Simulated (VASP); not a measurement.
# NaH: relaxation of cell and atoms with revPBE+D4

Crystal: NaH.

```
Na H
1.0
     0.00000    2.44000    2.44000
     2.44000    0.00000    2.44000
     2.44000    2.44000    0.00000
Na H
1 1
Direct
  0.00000 0.00000 0.00000
  0.50000 0.50000 0.50000
```

```yaml
Program: VASP 6.6.1
Task: relaxation of cell and atoms
Functional: revPBE
Dispersion: D4
Potentials_or_basis: VASP PAW PBE potentials, release 64 (Na_pv, H)
Cutoff: 500 eV
k_mesh: 7 × 7 × 7
Occupations: gaussian, width 0.01 eV
Spin: no spin polarisation
Dipole_correction: no
Further_INCAR_settings: ALGO = Normal; EDIFF = 1e-07; IBRION = 2; EDIFFG = -0.01; NSW = 80; ISIF = 3
```

| Item | Value |
| --- | --- |
| Relaxed volume | 14.16 Å³/atom |
| Relaxed cell | a = 3.421 Å, b = 3.421 Å, c = 3.421 Å, α = 60.00°, β = 60.00°, γ = 60.00° |
| Space group after relaxing (to 0.1 Å) | Fm-3m (No. 225) |
| Energy gained by relaxing | 0.6 meV/atom |
| Ionic steps | 4 |
| Pressure after relaxing | 0.0 GPa |
| Band gap on the k mesh | 4.41 eV (least direct gap 5.01 eV) |
| Dispersion energy per atom | -0.110 eV |

Step by step:
```csv
step,energy change (eV),largest force (eV/Å),pressure (GPa),volume (Å³)
1,0.0000,0.0000,-0.53,29.05
2,-0.0006,0.0000,-0.39,28.85
3,-0.0012,0.0000,-0.12,28.48
4,-0.0012,0.0000,0.00,28.32
```

Final structure:
```xyz
2
Lattice="0.0000 2.4192 2.4192 2.4192 0.0000 2.4192 2.4192 2.4192 0.0000" Properties=species:S:1:pos:R:3 pbc="T T T"
Na    4.8385    2.4192    2.4192
H     2.4192    2.4192    2.4192
```

Levels at points of the mesh, in eV from the valence-band top:
```tsv
k point	band 1	band 2	band 3	band 4	band 5	band 6	band 7	band 8
(0.00, 0.00, 0.00)	-22.02	-22.02	-22.02	-3.44	10.56	15.86	15.86	15.86
```

It took 24 s on 1 thread of Intel(R) Xeon(R) Platinum 8259CL CPU @ 2.50GHz (Skylake/Cascade Lake), with other jobs on the host, peak memory 0.15 GiB.

Caveat: the PAW data sets were made with another functional, which shifts forces and pressure a little; an odd mesh through Γ misses points on the zone boundary, where band edges can lie.
